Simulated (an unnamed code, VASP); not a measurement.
Nb: VASP beside the unnamed code

```xyz
1
Lattice="1.6550 -2.3409 -0.0705 1.6550 2.3409 -0.0705 -1.5568 0.0000 2.4127" Properties=species:S:1:pos:R:3 pbc="T T T"
Nb    0.8766    0.0000    1.1359
```

Alike in both runs: functional PBE; k mesh 8 × 8 × 8; occupations gaussian, width 0.1 eV; no spin polarisation.

The unnamed code relaxed the structure, and its values are those at the end. VASP's run is a single point on that final structure, the one shown.

|  | VASP | unnamed code |
| --- | --- | --- |
| version | VASP 6.6.1 | unnamed code |
| potentials or method | VASP PAW PBE potentials, release 64 (Nb_sv) | scalar-relativistic, plane waves, PAW |
| plane-wave cutoff (eV) | 520 | 420 |
| valence electrons in the cell | 13 | 13 |

|  | VASP | unnamed code | unnamed code less VASP |
| --- | --- | --- | --- |
| gap on the k mesh at the Fermi level (eV) | none | none | - |
| pressure (GPa) | -0.3 | 0.0 | +0.34 |

A gap of «none» marks a metal or a gap that the smearing closes.
